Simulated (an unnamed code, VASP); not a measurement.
## One calculation of Si3N4, two programs

The input INCAR:

```
PREC = Accurate
ENCUT = 520
EDIFF = 1E-6
ISMEAR = -1
SIGMA = 0.02
LREAL = False
LASPH = True
NELM = 100
ALGO = Normal
ISIF = 2
LWAVE = False
LCHARG = False
GGA = PE
IBRION = 2
NSW = 80
EDIFFG = -0.02
KPAR = 2
```

The input KPOINTS:

```
regular mesh
0
Gamma
  4 4 10
```

The input POSCAR:

```
Si3N4
1.0
    7.6015000000      0.0000000000      0.0000000000
   -3.8007500000      6.5830921069      0.0000000000
    0.0000000000      0.0000000000      2.9061000000
Si N
6 8
Direct
    0.7684770000      0.1745690000      0.2500000000
    0.5939080000      0.7684770000      0.7500000000
    0.8254310000      0.5939080000      0.2500000000
    0.2315230000      0.8254310000      0.7500000000
    0.4060920000      0.2315230000      0.2500000000
    0.1745690000      0.4060920000      0.7500000000
    0.0304900000      0.3302600000      0.2500000000
    0.7002300000      0.0304900000      0.7500000000
    0.6697400000      0.7002300000      0.2500000000
    0.9695100000      0.6697400000      0.7500000000
    0.2997700000      0.9695100000      0.2500000000
    0.3302600000      0.2997700000      0.7500000000
    0.6666666667      0.3333333333      0.2500000000
    0.3333333333      0.6666666667      0.7500000000
```

Input for the unnamed code:

```yaml
crystal:
  lattice:
    - [7.6015, 0.0, 0.0]
    - [-3.80075, 6.5830921069, 0.0]
    - [0.0, 0.0, 2.9061]
  atoms:
    - { symbol: Si, position: [0.768477, 0.174569, 0.25] }
    - { symbol: Si, position: [0.593908, 0.768477, 0.75] }
    - { symbol: Si, position: [0.825431, 0.593908, 0.25] }
    - { symbol: Si, position: [0.231523, 0.825431, 0.75] }
    - { symbol: Si, position: [0.406092, 0.231523, 0.25] }
    - { symbol: Si, position: [0.174569, 0.406092, 0.75] }
    - { symbol: "N", position: [0.03049, 0.33026, 0.25] }
    - { symbol: "N", position: [0.70023, 0.03049, 0.75] }
    - { symbol: "N", position: [0.66974, 0.70023, 0.25] }
    - { symbol: "N", position: [0.96951, 0.66974, 0.75] }
    - { symbol: "N", position: [0.29977, 0.96951, 0.25] }
    - { symbol: "N", position: [0.33026, 0.29977, 0.75] }
    - { symbol: "N", position: [0.6666666667, 0.3333333333, 0.25] }
    - { symbol: "N", position: [0.3333333333, 0.6666666667, 0.75] }
kpoints:
  mp_grid: { grid: [4, 4, 10] }
scf:
  occupations: { method: fermi_dirac, width: 0.02 }
hamiltonian:
  xc: pbe
  pseudopotentials: { kind: paw }
output:
  forces: true
  stress: true
  populations: true
  efg:
    quadrupole_moments_barn: { "N": 0.02044 }
    contact_densities: true
relax:
  f_tol: 0.02
  max_steps: 60
```

Alike in both runs: task relaxation of the atoms; functional PBE; k mesh 4 × 4 × 10; occupations fermi-dirac, width 0.02 eV; no spin polarisation.

```csv
,VASP,unnamed code
version,VASP 6.6.1,unnamed code
potentials or method,"VASP PAW PBE potentials, release 64 (Si, N)","plane-wave PAW, scalar-relativistic"
plane-wave cutoff (eV),520,420
valence electrons in the cell,64,64
```

VASP gave:

```
gap on the k mesh at the Fermi level, each at its own relaxed structure (eV) : 4.33
```

Problem. Which values does the unnamed code return?

Solution. gap on the k mesh at the Fermi level, each at its own relaxed structure (eV): 4.34.

The unnamed code's warnings: stress scf threshold loose.

Time and hardware:

|  | unnamed code | VASP |
| --- | --- | --- |
| wall time | 23 s | not given |
| run on | 1 thread | 2 cores (one MPI rank each) |
| processor | Intel Xeon Platinum 8259CL (Skylake/Cascade Lake) | Intel Xeon Platinum 8259CL (Skylake/Cascade Lake) |
| launch command | `dft run input.yaml --threads 1 --pin off --max-ram 2560MiB --backend cpu --events-out ev --progress --plain --runs-dir out` | `mpirun -np 2 vasp_std > vasp.out` |

Each run was timed once on a host shared with other jobs, which can slow it. The unnamed code's time covers its whole relaxation, of 2 steps. The unnamed code was a development build. These times show the scale of the cost.
